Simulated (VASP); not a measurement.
SnO2, 6 atoms in the cell. It takes space group C222_1 (No. 20, orthorhombic). Conventional cell: a = 3.125 Å, b = 5.412 Å, c = 9.945 Å, α = 90.00°, β = 90.00°, γ = 90.00°. Within 2.7 Å of Sn (site symmetry 2) lie 6 O at 2.05 to 2.06 Å. Within 2.7 Å of O (site symmetry 1) lie 3 Sn at 2.05 to 2.06 Å and 3 O at 2.68 Å.  This cell differs from its parent crystal: atoms displaced along a vibrational mode, the cell strained.

| Item | Value |
| --- | --- |
| Program | VASP 6.6.1 |
| Task | single point |
| Functional | PBEsol |
| Dispersion | D3(BJ) |
| Potentials or basis | VASP PAW PBE potentials, release 64 (Sn_d, O) |
| Cutoff | 520 eV |
| k mesh | 12 × 12 × 4 |
| Occupations | gaussian, width 0.05 eV |
| Spin | no spin polarisation |
| Dipole correction | no |
| Further INCAR settings | ALGO = Normal; EDIFF = 1e-06; NBANDS = 35 |

Potentials or basis: VASP PAW PBE potentials, release 64 (Sn_d, O).

Run with:

```sh
$ cat potpaw_PBE.64/Sn_d/POTCAR potpaw_PBE.64/O/POTCAR > POTCAR
$ mpirun -np 1 vasp_std > vasp.out
```

Hardware: 1 thread of Intel(R) Xeon(R) Platinum 8375C CPU @ 2.90GHz (Ice Lake), on a shared host.

**Question.** Estimate the wall time of this run.

**Answer.** It took 6.9 min on 1 thread of Intel(R) Xeon(R) Platinum 8375C CPU @ 2.90GHz (Ice Lake), with other jobs on the host, peak memory 0.42 GiB. Counts: scf iterations 14, k points 129.
